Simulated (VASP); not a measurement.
# S (Fddd) in VASP: notebook, part 2 of 2

VASP 6.6.1. Earlier steps stand in the parts before.

## 3. Single point, PBE

File INCAR:

```
SYSTEM = S
ALGO     = Normal         ! electronic algorithm
EDIFF    = 1E-6           ! SCF threshold, eV
ENCUT    = 520            ! plane-wave cutoff, eV
GGA      = PE             ! functional
ISIF     = 2              ! what is computed and relaxed
ISMEAR   = 0              ! smearing method
LASPH    = .TRUE.         ! aspherical terms in the spheres
LCHARG   = .FALSE.        ! write CHGCAR
LREAL    = Auto         
LUSENCCL = .FALSE.      
LWAVE    = .FALSE.        ! write WAVECAR
NBANDS   = 118            ! bands
NELM     = 100            ! most SCF steps
PREC     = Accurate       ! precision mode
SIGMA    = 0.05           ! smearing width, eV
```

File KPOINTS:

```
k-points
0
G
  4 4 4
  0 0 0
```

File POSCAR:

```
S
1.0
    0.0000000000      7.4589048301     12.7236896625
    6.2400037916      0.0000000000     12.7236896625
    6.2400037916      7.4589048301      0.0000000000
S
32
Direct
    0.0838871358      0.2518316245      0.2801213211
    0.3841599186      0.2801213211      0.2518316245
    0.2801213211      0.3841599186      0.0838871358
    0.2518316245      0.0838871358      0.3841599186
    0.1661128642      0.9981683755      0.9698786789
    0.8658400814      0.9698786789      0.9981683755
    0.9698786789      0.8658400814      0.1661128642
    0.9981683755      0.1661128642      0.8658400814
    0.3342046145      0.4313336367      0.3528942316
    0.8815675172      0.3528942316      0.4313336367
    0.3528942316      0.8815675172      0.3342046145
    0.4313336367      0.3342046145      0.8815675172
    0.9157953855      0.8186663633      0.8971057684
    0.3684324828      0.8971057684      0.8186663633
    0.8971057684      0.3684324828      0.9157953855
    0.8186663633      0.9157953855      0.3684324828
    0.5074760933      0.4017107033      0.2623837162
    0.8284294872      0.2623837162      0.4017107033
    0.2623837162      0.8284294872      0.5074760933
    0.4017107033      0.5074760933      0.8284294872
    0.7425239067      0.8482892967      0.9876162838
    0.4215705128      0.9876162838      0.8482892967
    0.9876162838      0.4215705128      0.7425239067
    0.8482892967      0.7425239067      0.4215705128
    0.4556859743      0.5551366794      0.0979331469
    0.8912441994      0.0979331469      0.5551366794
    0.0979331469      0.8912441994      0.4556859743
    0.5551366794      0.4556859743      0.8912441994
    0.7943140257      0.6948633206      0.1520668531
    0.3587558006      0.1520668531      0.6948633206
    0.1520668531      0.3587558006      0.7943140257
    0.6948633206      0.7943140257      0.3587558006
```

Potentials or basis: VASP PAW PBE potentials, release 64 (S).

Launch:

```
> cat potpaw_PBE.64/S/POTCAR > POTCAR
> mpirun -np 1 vasp_std > vasp.out
```

OUTCAR:

```text
SYSTEM = S
   EDIFF = 1E-6
   ENCUT = 520
   GGA = PE
   ISIF = 2
   ISMEAR = 0
   LASPH = .TRUE.
   LREAL = Auto
   NELM = 100
   PREC = Accurate

 ion  position               nearest neighbor table
   1  0.084  0.252  0.280-   4 2.07  10 2.07
   2  0.384  0.280  0.252-   3 2.07   9 2.07
   3  0.280  0.384  0.084-   2 2.07  12 2.07
   4  0.252  0.084  0.384-   1 2.07  11 2.07
   5  0.166  0.998  0.970-   8 2.07  14 2.07
   6  0.866  0.970  0.998-   7 2.07  13 2.07
[... 24 lines left out ...]
  31  0.152  0.359  0.794-  23 2.07  30 2.07
  32  0.695  0.794  0.359-  24 2.07  29 2.07

  LATTYP: Found a face centered orthorhombic cell.
 ALAT       =    12.4800075832
 B/A-ratio  =     1.1953365862
 C/A-ratio  =     2.0390515915

  Lattice vectors:

 A1 = (   0.0000000000,   7.4589048301,  12.7236896625)
 A2 = (   6.2400037916,   0.0000000000,  12.7236896625)
 A3 = (   6.2400037916,   7.4589048301,   0.0000000000)

Analysis of symmetry for initial positions (statically):
=====================================================================
 Subroutine PRICEL returns:
 Original cell was already a primitive cell.

 Routine SETGRP: Setting up the symmetry group for a
 face centered orthorhombic supercell.

 Subroutine GETGRP returns: Found  8 space group operations
 (whereof  4 operations were pure point group operations)
 out of a pool of  8 trial point group operations.

The static configuration has the point symmetry D_2 .
 The point group associated with its full space group is D_2h.

Analysis of symmetry for dynamics (positions and initial velocities):
=====================================================================
 Subroutine PRICEL returns:
 Original cell was already a primitive cell.

[... 182 lines left out ...]
  volume/ion in A,a.u.               =      37.01       249.78
  Fermi-wavevector in a.u.,A,eV,Ry     =   0.892636  1.686837 10.841101  0.796798
  Thomas-Fermi vector in A             =   2.014610
   LORBIT       =      0    0 simple, 1 ext, 2 COOP (PROOUT), +10 PAW based schemes
   GGA     = PE    functional components
   LHFCALC =     F    Hartree Fock is set to
   AEXX    =    0.0000 exact exchange contribution
   IVDW    =     0    specifies the selected vdW correction
   LEPSILON=     F    determine dielectric tensor
   LRPA    =     F    only Hartree local field effects (RPA)
 non-spin polarized calculation
 Gauss-broadening in eV      SIGMA  =   0.05
  energy-cutoff  :      520.00
  volume of cell :     1184.41
 maximum number of plane-waves:     31940
 NGX is ok and might be reduce to   112

 number of electron     191.9999996 magnetization

 Free energy of the ion-electron system (eV)
  ---------------------------------------------------
  ext. energy  EPLUGINS =         0.00000000
  ---------------------------------------------------
  free energy    TOTEN  =      -132.31019399 eV

  energy without entropy =     -132.31019399  energy(sigma->0) =     -132.31019399

 E-fermi :  -0.5358     XC(G=0):  -6.5332

 val. band max:       -0.7523026533   @ k =   0.0000   0.0000   0.0000
 cond. band min:       1.9648536839   @ k =   0.0000   0.5000   0.5000
 fundamental gap:      2.7171563372
 Fermi energy:        -0.5357741424

 k-point     1 :       0.0000    0.0000    0.0000
  band No.  band energies     occupation
      1     -16.5228      2.00000
      2     -16.4885      2.00000
      3     -16.4885      2.00000
      4     -16.4853      2.00000
      5     -15.7305      2.00000
      6     -15.7167      2.00000
[... 1987 lines left out ...]
    107       2.6549      0.00000
    108       2.6549      0.00000
 [bands above 108 left out]

------------------------ aborting loop because EDIFF is reached ----------------------------------------

  FORCE on cell =-STRESS in cart. coord.  units (eV):
  Direction    XX          YY          ZZ          XY          YZ          ZX
  --------------------------------------------------------------------------------------
  -------------------------------------------------------------------------------------
  Total       -2.0416762     -2.2065747     -2.6734885      0.0000000      0.0000000      0.0000000
  in kB       -2.7618142     -2.9848756     -3.6164788      0.0000000      0.0000000      0.0000000
  external PRESSURE =      -3.1210562 kB  Pullay stress =       0.0000000 kB

 VOLUME and BASIS-vectors are now :
 -----------------------------------------------------------------------------
  energy-cutoff  :      520.00
  volume of cell :     1184.41
      direct lattice vectors                 reciprocal lattice vectors
     0.000000000  7.458904830 12.723689662    -0.080128156  0.067033970  0.039296777
     6.240003792  0.000000000 12.723689662     0.080128156 -0.067033970  0.039296777
     6.240003792  7.458904830  0.000000000     0.080128156  0.067033970 -0.039296777

 POSITION                                       TOTAL-FORCE (eV/Angst)
 -----------------------------------------------------------------------------------
      3.31939      2.71510      4.27158         0.055403      0.080817     -0.060089
      3.31939      4.74380      8.45211         0.055403     -0.080817      0.060089
      2.92062      2.71510      8.45211        -0.055403      0.080817      0.060089
      2.92062      4.74380      4.27158        -0.055403     -0.080817     -0.060089
     12.28062      8.47325     14.81395        -0.055403     -0.080817      0.060089
     12.28062     13.90346     23.35712        -0.055403      0.080817     -0.060089
[... 24 lines left out ...]
      7.19516      7.05896      6.49955        -0.090197     -0.038413     -0.059135
      7.19516      7.85884     18.94783        -0.090197      0.038413      0.059135
 -----------------------------------------------------------------------------------
    total drift:                               -0.000000      0.000000      0.000000

  FREE ENERGIE OF THE ION-ELECTRON SYSTEM (eV)
  ---------------------------------------------------
  free  energy   TOTEN  =      -132.3101939880 eV

  energy  without entropy=     -132.3101939880  energy(sigma->0) =     -132.31019399
```

Run time: 4.8 min. Hardware: 1 × NVIDIA H100 80GB with 1 thread of AMD EPYC 7R13 (Zen 3), shared host; peak memory 2.9 GiB.

What came out:

```yaml
Free_energy: -132.3102 eV
Pressure: -0.3 GPa
Largest_force: 0.115 eV/Å
Band_gap_on_the_k_mesh: 2.72 eV (least direct gap 2.75 eV)
```

Forces on the atoms (eV/Å):
```
S    0.055  0.081 -0.060
S    0.055 -0.081  0.060
S   -0.055  0.081  0.060
S   -0.055 -0.081 -0.060
S   -0.055 -0.081  0.060
S   -0.055  0.081 -0.060
S    0.055 -0.081 -0.060
S    0.055  0.081  0.060
S   -0.108  0.010  0.026
S   -0.108 -0.010 -0.026
S    0.108  0.010 -0.026
S    0.108 -0.010  0.026
S    0.108 -0.010 -0.026
S    0.108  0.010  0.026
S   -0.108 -0.010  0.026
S   -0.108  0.010 -0.026
S    0.030 -0.106 -0.025
S    0.030  0.106  0.025
S   -0.030 -0.106  0.025
S   -0.030  0.106 -0.025
S   -0.030  0.106  0.025
S   -0.030 -0.106 -0.025
S    0.030  0.106 -0.025
S    0.030 -0.106  0.025
S   -0.090  0.038 -0.059
S   -0.090 -0.038  0.059
S    0.090  0.038  0.059
S    0.090 -0.038 -0.059
S    0.090 -0.038  0.059
S    0.090  0.038 -0.059
S   -0.090 -0.038 -0.059
S   -0.090  0.038  0.059
```

Caveat: this functional lacks dispersion, which holds the molecules together, so the pressure and a relaxed volume are unreliable. A k mesh can miss the band edges.

## 4. Single point, PBE

This run uses another cell than the first one, of 33.82 Å³/atom.

File INCAR:

```
ALGO = Normal
EDIFF = 1E-6
ENCUT = 520
GGA = PE
ISIF = 2
ISMEAR = 0
LASPH = T
LCHARG = T
LELF = T
LREAL = Auto
LUSENCCL = F
LVHAR = T
LWAVE = F
NBANDS = 118
NELM = 100
PREC = Accurate
SIGMA = 0.05
```

File KPOINTS:

```
k-points
0
Gamma
  6 6 6
```

File POSCAR:

```
S
1.0
    0.0000000000      7.0659109124     13.1274079898
    5.8345131712      0.0000000000     13.1274079898
    5.8345131712      7.0659109124      0.0000000000
S
32
Direct
    0.0784058491      0.2567859861      0.2781736997
    0.3866344651      0.2781736997      0.2567859861
    0.2781736997      0.3866344651      0.0784058491
    0.2567859861      0.0784058491      0.3866344651
    0.1715941509      0.9932140139      0.9718263003
    0.8633655349      0.9718263003      0.9932140139
    0.9718263003      0.8633655349      0.1715941509
    0.9932140139      0.1715941509      0.8633655349
    0.3283945233      0.4350030313      0.3690515885
    0.8675508570      0.3690515885      0.4350030313
    0.3690515885      0.8675508570      0.3283945233
    0.4350030313      0.3283945233      0.8675508570
    0.9216054767      0.8149969687      0.8809484115
    0.3824491430      0.8809484115      0.8149969687
    0.8809484115      0.3824491430      0.9216054767
    0.8149969687      0.9216054767      0.3824491430
    0.5066917924      0.3956649803      0.2787027525
    0.8189404749      0.2787027525      0.3956649803
    0.2787027525      0.8189404749      0.5066917924
    0.3956649803      0.5066917924      0.8189404749
    0.7433082076      0.8543350197      0.9712972475
    0.4310595251      0.9712972475      0.8543350197
    0.9712972475      0.4310595251      0.7433082076
    0.8543350197      0.7433082076      0.4310595251
    0.4479407887      0.5534075078      0.1097313147
    0.8889203887      0.1097313147      0.5534075078
    0.1097313147      0.8889203887      0.4479407887
    0.5534075078      0.4479407887      0.8889203887
    0.8020592113      0.6965924922      0.1402686853
    0.3610796113      0.1402686853      0.6965924922
    0.1402686853      0.3610796113      0.8020592113
    0.6965924922      0.8020592113      0.3610796113
```

Launch:

```
> cat potpaw_PBE.64/S/POTCAR > POTCAR
> mpirun -np 1 vasp_std > vasp.out
```

It took 17 min on 1 × NVIDIA H100 80GB with 1 thread of AMD EPYC 7R13 (Zen 3), shared host; peak memory 4.3 GiB.

Results (log left out):

* Free energy: -132.2620 eV
* Pressure: -0.3 GPa
* Largest force: 0.120 eV/Å
* Band gap on the k mesh: 2.55 eV (least direct gap 2.58 eV)

Forces in eV/Å, atoms in the order of the input:
```
S    0.048  0.080 -0.070
S    0.048 -0.080  0.070
S   -0.048  0.080  0.070
S   -0.048 -0.080 -0.070
S   -0.048 -0.080  0.070
S   -0.048  0.080 -0.070
S    0.048 -0.080 -0.070
S    0.048  0.080  0.070
S   -0.111  0.006  0.027
S   -0.111 -0.006 -0.027
S    0.111  0.006 -0.027
S    0.111 -0.006  0.027
S    0.111 -0.006 -0.027
S    0.111  0.006  0.027
S   -0.111 -0.006  0.027
S   -0.111  0.006 -0.027
S    0.024 -0.114 -0.029
S    0.024  0.114  0.029
S   -0.024 -0.114  0.029
S   -0.024  0.114 -0.029
S   -0.024  0.114  0.029
S   -0.024 -0.114 -0.029
S    0.024  0.114 -0.029
S    0.024 -0.114  0.029
S   -0.085  0.031 -0.068
S   -0.085 -0.031  0.068
S    0.085  0.031  0.068
S    0.085 -0.031 -0.068
S    0.085 -0.031  0.068
S    0.085  0.031 -0.068
S   -0.085 -0.031 -0.068
S   -0.085  0.031  0.068
```

Stress tensor (GPa, compression positive):
```
-0.19  0.00  0.00
 0.00 -0.26  0.00
 0.00  0.00 -0.40
```

Levels at points of the mesh, in eV from the valence-band top:
| k point | band 94 | band 95 | band 96 | band 97 | band 98 | band 99 |
| --- | --- | --- | --- | --- | --- | --- |
| (0.00, 0.00, 0.00) | -0.54 | -0.16 | 0.00 | 2.58 | 2.60 | 2.66 |
| (0.50, 0.00, 0.00) | -0.38 | -0.36 | -0.10 | 2.62 | 2.68 | 2.68 |
| (0.50, 0.50, 0.00) | -0.56 | -0.07 | -0.07 | 2.66 | 2.66 | 2.70 |
| (0.50, 0.00, 0.50) | -0.45 | -0.28 | -0.28 | 2.61 | 2.61 | 2.71 |
| (0.00, 0.50, 0.50) | -0.44 | -0.29 | -0.29 | 2.55 | 2.55 | 2.64 |

Caveat: this functional lacks dispersion, which holds the molecules together, so the pressure and a relaxed volume are unreliable.
